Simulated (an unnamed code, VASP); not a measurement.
**As in VASP and in the unnamed code**

The input INCAR:

```
  PREC = Accurate
  ENCUT = 600
  EDIFF = 1E-6
  ISMEAR = -1
  SIGMA = 0.1
  LREAL = False
  LASPH = True
  NELM = 60
  ALGO = Normal
  ISIF = 3
  LWAVE = False
  LCHARG = False
  IBRION = 2
  NSW = 80
  EDIFFG = -0.01
```

KPOINTS

```
Automatic mesh
0
Gamma
  13 13 13
```

File POSCAR:

```
As
1.0
   -1.6601131187      1.6601131187      1.6601131187
    1.6601131187     -1.6601131187      1.6601131187
    1.6601131187      1.6601131187     -1.6601131187
As
1
Direct
    0.0000000000      0.0000000000      0.0000000000
```

Input for the unnamed code:

```yaml
crystal:
  lattice:
    - [-1.6601131187, 1.6601131187, 1.6601131187]
    - [1.6601131187, -1.6601131187, 1.6601131187]
    - [1.6601131187, 1.6601131187, -1.6601131187]
  atoms:
    - { symbol: As, position: [0.0, 0.0, 0.0] }
hamiltonian:
  xc: lda
  pseudopotentials:
    kind: paw
    paw:
      As: "pseudopotentials/As.paw"
basis:
  ecutwfc: 420
  fft_grid_basis: typed
kpoints:
  mp_grid: { grid: [13, 13, 13], shift: [0, 0, 0] }
magnetization:
  spin_polarized: false
scf:
  occupations: { method: fermi_dirac, width: 0.1 }
relax:
  max_steps: 60
  f_tol: 0.01
  cell: {}
```

Alike in both runs: task relaxation of cell and atoms; functional LDA; k mesh 13 × 13 × 13; occupations fermi-dirac, width 0.1 eV; no spin polarisation.

|  | VASP | unnamed code |
| --- | --- | --- |
| version | VASP 6.6.1 | unnamed code |
| potentials or method | VASP PAW LDA potentials, release 64 (As), cutoff 600 eV | plane waves (420 eV) with PAW, scalar-relativistic |
| valence electrons in the cell | 5 | 15 |

```csv
,VASP,unnamed code,unnamed code less VASP
relaxed volume (Å³/atom),17.89,17.84,-0.053
relaxed cell length with the largest relative difference (Å),2.854,2.851,-0.0028
```

LDA's correlation is that of Perdew and Zunger in VASP and of Perdew and Wang (1992) in the unnamed code. VASP's potentials hold 5 valence electrons a cell and the unnamed code's 15, so a difference there can come from the potentials and not from the codes.

How long it took:

|  | VASP | unnamed code |
| --- | --- | --- |
| wall time | not given | 2.4 s |
| run on | 1 core | 2 threads |
| processor | AMD EPYC 7R43 (Zen 3) | Arm Neoverse V1 |
| launch command | `mpirun -np 1 vasp_std > vasp.out` | not recorded |

Each time is that of a single run on a shared host, so it is rough. The unnamed code's time covers its whole relaxation, of 5 steps. The unnamed code was a development build. These times show the scale of the cost.
